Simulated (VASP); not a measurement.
# WSe2 in VASP: single point with PBEsol

Aim: the single point of WSe2 with PBEsol.

Everything below comes from runs of VASP 6.6.1. Logs are shortened: lines on timing, memory, paths and dates and some standing lists are left out, and cuts for length are marked.

## Step 1: The cell of the first run

The cell holds a slab with vacuum, 3 atoms: a = 3.270 Å, b = 3.270 Å, c = 25.712 Å, α = 90.00°, β = 90.00°, γ = 120.00°.

## Step 2: Single point, PBEsol

Input file INCAR:

```
ALGO     = Normal         # electronic algorithm
DIPOL    = 0.5 0.5 0.637
EDIFF    = 1E-6           # SCF threshold, eV
ENCUT    = 400            # plane-wave cutoff, eV
GGA      = PS             # functional
GGA_COMPAT= False        
IDIPOL   = 3            
ISIF     = 2              # what is computed and relaxed
ISMEAR   = 0              # smearing method
LASPH    = True           # aspherical terms in the spheres
LCHARG   = False          # write CHGCAR
LDIPOL   = True         
LREAL    = False          # projectors in reciprocal space
LWAVE    = False          # write WAVECAR
NBANDS   = 20             # bands
NELM     = 120            # most SCF steps
NELMDL   = -8           
PREC     = Accurate       # precision mode
SIGMA    = 0.04           # smearing width, eV
```

Input file KPOINTS:

```
k-points
0
Gamma
  12 12 1
```

Input file POSCAR:

```
WSe2
1.0
    3.2702224421      0.0000000000      0.0000000000
   -1.6351112210      2.8320957109      0.0000000000
    0.0000000000      0.0000000000     25.7120565957
Se W
2 1
Direct
    0.6666666667      0.3333333333      0.5715116481
    0.6666666667      0.3333333333      0.7022145962
    0.0000000000      1.0000000000      0.6370987590
```

Potentials or basis: VASP PAW PBE potentials, release 64 (Se, W_sv).

Run with:

```
cat potpaw_PBE.64/Se/POTCAR potpaw_PBE.64/W_sv/POTCAR > POTCAR
mpirun -np 1 vasp_std > vasp.out
```

OUTCAR:

```text
EDIFF = 1E-6
   ENCUT = 400
   GGA = PS
   ISIF = 2
   ISMEAR = 0
   LASPH = True
   LREAL = False
   NELM = 120
   NELMDL = -8
   PREC = Accurate

 ion  position               nearest neighbor table
   1  0.667  0.333  0.572-   3 2.53   3 2.53   3 2.53
   2  0.667  0.333  0.702-   3 2.52   3 2.52   3 2.52
   3  0.000  0.000  0.637-   2 2.52   2 2.52   2 2.52   1 2.53   1 2.53   1 2.53

  LATTYP: Found a hexagonal cell.
 ALAT       =     3.2702224421
 C/A-ratio  =     7.8624794034

  Lattice vectors:

 A1 = (   3.2702224421,   0.0000000000,   0.0000000000)
 A2 = (  -1.6351112210,   2.8320957109,   0.0000000000)
 A3 = (   0.0000000000,   0.0000000000,  25.7120565957)

Analysis of symmetry for initial positions (statically):
=====================================================================
 Subroutine PRICEL returns:
 Original cell was already a primitive cell.

 Routine SETGRP: Setting up the symmetry group for a
 hexagonal supercell.

 Subroutine GETGRP returns: Found  6 space group operations
 (whereof  6 operations were pure point group operations)
 out of a pool of 24 trial point group operations.

The static configuration has the point symmetry C_3v.

Analysis of symmetry for dynamics (positions and initial velocities):
=====================================================================
 Subroutine PRICEL returns:
 Original cell was already a primitive cell.

 Routine SETGRP: Setting up the symmetry group for a
 hexagonal supercell.

 Subroutine GETGRP returns: Found  6 space group operations
 (whereof  6 operations were pure point group operations)
 out of a pool of 24 trial point group operations.

The dynamic configuration has the point symmetry C_3v.

 Subroutine INISYM returns: Found  6 space group operations
 (whereof  6 operations are pure point group operations),
 and found     1 'primitive' translations

----------------------------------------------------------------------------------------

                                     Primitive cell

  volume of cell :     238.1343

  direct lattice vectors                    reciprocal lattice vectors
     3.270222442  0.000000000  0.000000000     0.305789596  0.176547706  0.000000000
    -1.635111221  2.832095711  0.000000000     0.000000000  0.353095411  0.000000000
     0.000000000  0.000000000 25.712056596     0.000000000  0.000000000  0.038892260

  length of vectors
     3.270222442  3.270222442 25.712056596     0.353095411  0.353095411  0.038892260

  position of ions in fractional coordinates (direct lattice)
     0.666666667  0.333333333  0.571511648
     0.666666667  0.333333333  0.702214596
     0.000000000  0.000000000  0.637098759

  ion indices of the primitive-cell ions
   primitive index   ion index
                 1           1
                 2           2
                 3           3

----------------------------------------------------------------------------------------

 KPOINTS: k-points

Automatic generation of k-mesh.
 Grid dimensions read from file:
 generate k-points for:   12   12    1

 Generating k-lattice:

  Cartesian coordinates                     Fractional coordinates (reciprocal lattice)
     0.025482466  0.014712309  0.000000000     0.083333333  0.000000000  0.000000000
     0.000000000  0.029424618  0.000000000     0.000000000  0.083333333  0.000000000
     0.000000000  0.000000000  0.038892260     0.000000000  0.000000000  1.000000000

  Length of vectors
     0.029424618  0.029424618  0.038892260

  Shift w.r.t. Gamma in fractional coordinates (k-lattice)
     0.000000000  0.000000000  0.000000000

 Subroutine IBZKPT returns following result:
 ===========================================

 Found     19 irreducible k-points:

 Following reciprocal coordinates:
            Coordinates               Weight
  0.000000  0.000000  0.000000      1.000000
  0.083333 -0.000000  0.000000      6.000000
  0.166667 -0.000000  0.000000      6.000000
  0.250000  0.000000  0.000000      6.000000
  0.333333  0.000000  0.000000      6.000000
  0.416667  0.000000  0.000000      6.000000
[... 11 lines left out ...]
  0.333333  0.250000  0.000000     12.000000
  0.333333  0.333333  0.000000      2.000000
   k-points           NKPTS =     19   k-points in BZ     NKDIM =     19   number of bands    NBANDS=     20
   number of dos      NEDOS =    301   number of ions     NIONS =      3
   total plane-waves  NPLWV =  96768
   dimension x,y,z NGX =    24 NGY =   24 NGZ =  168
   dimension x,y,z NGXF=    48 NGYF=   48 NGZF=  336
   ions per type =               2   1
   NGX,Y,Z   is equivalent  to a cutoff of  12.20, 12.20, 10.86 a.u.
   NGXF,Y,Z  is equivalent  to a cutoff of  24.40, 24.40, 21.72 a.u.
 SYSTEM =  unknown system
   PREC   = accura    normal or accurate (medium, high low for compatibility)
   ISTART =      0    job   : 0-new  1-cont  2-samecut
   ICHARG =      2    charge: 1-file 2-atom 10-const
   ISPIN  =      1    spin polarized calculation?
   LNONCOLLINEAR =      F non collinear calculations
   LSORBIT =      F    spin-orbit coupling
   LASPH  =      T    aspherical Exc in radial PAW
   ENCUT  =  400.0 eV  29.40 Ry    5.42 a.u.   5.33  5.33 41.93*2*pi/ulx,y,z
   NELM   =    120;   NELMIN=  2; NELMDL= -8     # of ELM steps
   EDIFF  = 0.1E-05   stopping-criterion for ELM
   LREAL  =      F    real-space projection
   EDIFFG = 0.1E-04   stopping-criterion for IOM
   NSW    =      0    number of steps for IOM
   IBRION =     -1    ionic relax: 0-MD 1-quasi-New 2-CG
   NFREE  =      0    steps in history (QN), initial steepest desc. (CG)
   ISIF   =      2    stress and relaxation
   ISYM   =      2    0-nonsym 1-usesym 2-fastsym
   POTIM  = 0.5000    time-step for ionic-motion
   TEBEG  =    0.0;   TEEND  =   0.0 temperature during run
   PSTRESS=    0.0 pullay stress
   NELECT =      26.0000    total number of electrons
   NUPDOWN=      -1.0000    fix difference up-down
   EMIN   =  10.00;   EMAX   =-10.00  energy-range for DOS
   EFERMI =   0.00;   METHOD = LEGACY
   ISMEAR =     0;   SIGMA  =   0.04  broadening in eV -4-tet -1-fermi 0-gaus
   EFERMI_NEDOS =   21; number of points for ismear=-14 and -15
   IALGO  =     38    algorithm
   IMIX   =      4    mixing-type and parameters
     AMIX     =   0.40;   BMIX     =  1.00
     AMIX_MAG =   1.60;   BMIX_MAG =  1.00
  volume/ion in A,a.u.               =      79.38       535.67
  Fermi-wavevector in a.u.,A,eV,Ry     =   0.782454  1.478623  8.329945  0.612234
  Thomas-Fermi vector in A             =   1.886180
   LORBIT       =      0    0 simple, 1 ext, 2 COOP (PROOUT), +10 PAW based schemes
   GGA     = PS    functional components
   LHFCALC =     F    Hartree Fock is set to
   AEXX    =    0.0000 exact exchange contribution
   IVDW    =     0    specifies the selected vdW correction
   LEPSILON=     F    determine dielectric tensor
   LRPA    =     F    only Hartree local field effects (RPA)
 non-spin polarized calculation
 Gauss-broadening in eV      SIGMA  =   0.04
  energy-cutoff  :      400.00
  volume of cell :      238.13
 maximum number of plane-waves:      4365
 NGX is ok and might be reduce to    24
   NGX = 11   NGY = 11   NGZ = 83

 dipolmoment           0.000000      0.000000     -0.000001 electrons x Angstroem

 number of electron      25.9999998 magnetization

 dipolmoment           0.000000      0.000000      0.000547 electrons x Angstroem

 Free energy of the ion-electron system (eV)
  ---------------------------------------------------
  ext. energy  EPLUGINS =         0.00000000
  ---------------------------------------------------
  free energy    TOTEN  =       -23.23342799 eV

  energy without entropy =      -23.23342799  energy(sigma->0) =      -23.23342799

 E-fermi :  -2.1563     XC(G=0):  -3.1619

 val. band max:       -2.3296706551   @ k =   0.3333   0.3333   0.0000
 cond. band min:      -0.6693216731   @ k =   0.1667   0.1667   0.0000
 fundamental gap:      1.6603489819
 Fermi energy:        -2.1563266837

 k-point     1 :       0.0000    0.0000    0.0000
  band No.  band energies     occupation
      1     -76.2871      2.00000
      2     -40.5490      2.00000
      3     -40.3962      2.00000
      4     -40.3962      2.00000
      5     -17.2106      2.00000
      6     -15.9344      2.00000
[... 12 lines left out ...]
     19       2.4998      0.00000
     20       2.8355      0.00000

 k-point     2 :       0.0833   -0.0000    0.0000
  band No.  band energies     occupation
      1     -76.2864      2.00000
      2     -40.5458      2.00000
      3     -40.4132      2.00000
      4     -40.4002      2.00000
      5     -17.1025      2.00000
      6     -15.8796      2.00000
[... 12 lines left out ...]
     19       2.6403      0.00000
     20       3.0307      0.00000

 k-point     3 :       0.1667   -0.0000    0.0000
  band No.  band energies     occupation
      1     -76.2843      2.00000
      2     -40.5370      2.00000
      3     -40.4593      2.00000
      4     -40.4110      2.00000
      5     -16.7924      2.00000
      6     -15.7225      2.00000
[... 12 lines left out ...]
     19       3.0369      0.00000
     20       3.4553      0.00000

 k-point     4 :       0.2500    0.0000    0.0000
  band No.  band energies     occupation
      1     -76.2814      2.00000
      2     -40.5249      2.00000
      3     -40.5217      2.00000
      4     -40.4257      2.00000
      5     -16.3245      2.00000
      6     -15.4879      2.00000
[... 314 lines left out ...]
 k-point    18 :       0.3333    0.2500    0.0000
  band No.  band energies     occupation
      1     -76.2747      2.00000
      2     -40.6017      2.00000
      3     -40.5269      2.00000
      4     -40.4961      2.00000
      5     -14.9067      2.00000
      6     -14.7831      2.00000
[... 12 lines left out ...]
     19       4.8121      0.00000
     20       6.1215      0.00000

 k-point    19 :       0.3333    0.3333    0.0000
  band No.  band energies     occupation
      1     -76.2744      2.00000
      2     -40.5821      2.00000
      3     -40.5569      2.00000
      4     -40.4945      2.00000
      5     -14.8134      2.00000
      6     -14.7318      2.00000
[... 12 lines left out ...]
     19       4.1942      0.00000
     20       6.3636      0.00000

------------------------ aborting loop because EDIFF is reached ----------------------------------------

 vacuum level on the upper side and lower side of the slab       (xc-potential included)        -0.002        -0.013

  FORCE on cell =-STRESS in cart. coord.  units (eV):
  Direction    XX          YY          ZZ          XY          YZ          ZX
  --------------------------------------------------------------------------------------
  -------------------------------------------------------------------------------------
  Total       -0.0463136     -0.0463136     -0.2747558     -0.0000000      0.0000000     -0.0000000
  in kB       -0.3115995     -0.3115995     -1.8485677     -0.0000000      0.0000000     -0.0000000
  external PRESSURE =      -0.8239223 kB  Pullay stress =       0.0000000 kB

 VOLUME and BASIS-vectors are now :
 -----------------------------------------------------------------------------
  energy-cutoff  :      400.00
  volume of cell :      238.13
      direct lattice vectors                 reciprocal lattice vectors
     3.270222442  0.000000000  0.000000000     0.305789596  0.176547706  0.000000000
    -1.635111221  2.832095711  0.000000000     0.000000000  0.353095411  0.000000000
     0.000000000  0.000000000 25.712056596     0.000000000  0.000000000  0.038892260

 POSITION                                       TOTAL-FORCE (eV/Angst)
 -----------------------------------------------------------------------------------
      1.63511      0.94403     14.69474         0.000000     -0.000000      0.162482
      1.63511      0.94403     18.05538        -0.000000      0.000000      0.015813
      0.00000      0.00000     16.38112        -0.000000     -0.000000     -0.178295
 -----------------------------------------------------------------------------------
    total drift:                               -0.000000      0.000000     -0.000148

  FREE ENERGIE OF THE ION-ELECTRON SYSTEM (eV)
  ---------------------------------------------------
  free  energy   TOTEN  =       -23.2334279948 eV

  energy  without entropy=      -23.2334279948  energy(sigma->0) =      -23.23342799

 vacuum level on the upper side and lower side of the slab         2.791         2.781
```

Wall time 95 s (1 thread of Intel Xeon (Emerald Rapids), shared host); peak memory 0.32 GiB.

Results:

* Free energy: -23.2334 eV
* Largest force: 0.178 eV/Å
* Band gap on the k mesh: 1.66 eV (least direct gap 1.71 eV)

Forces in eV/Å, atoms in the order of the input:
```
Se   0.000  0.000  0.162
Se   0.000  0.000  0.016
W    0.000  0.000 -0.178
```

Levels at points of the mesh, in eV from the valence-band top:
| k point | band 10 | band 11 | band 12 | band 13 | band 14 | band 15 | band 16 | band 17 |
| --- | --- | --- | --- | --- | --- | --- | --- | --- |
| (0.00, 0.00, 0.00) | -2.27 | -1.15 | -1.15 | -0.44 | 3.05 | 3.05 | 3.23 | 3.23 |
| (0.50, 0.00, 0.00) | -2.98 | -2.21 | -1.03 | -0.83 | 2.53 | 2.84 | 3.74 | 4.44 |

Caveat: the PAW data sets were made with another functional, which shifts forces and pressure a little; spin-orbit coupling is left out, which moves the levels of the heavy elements.
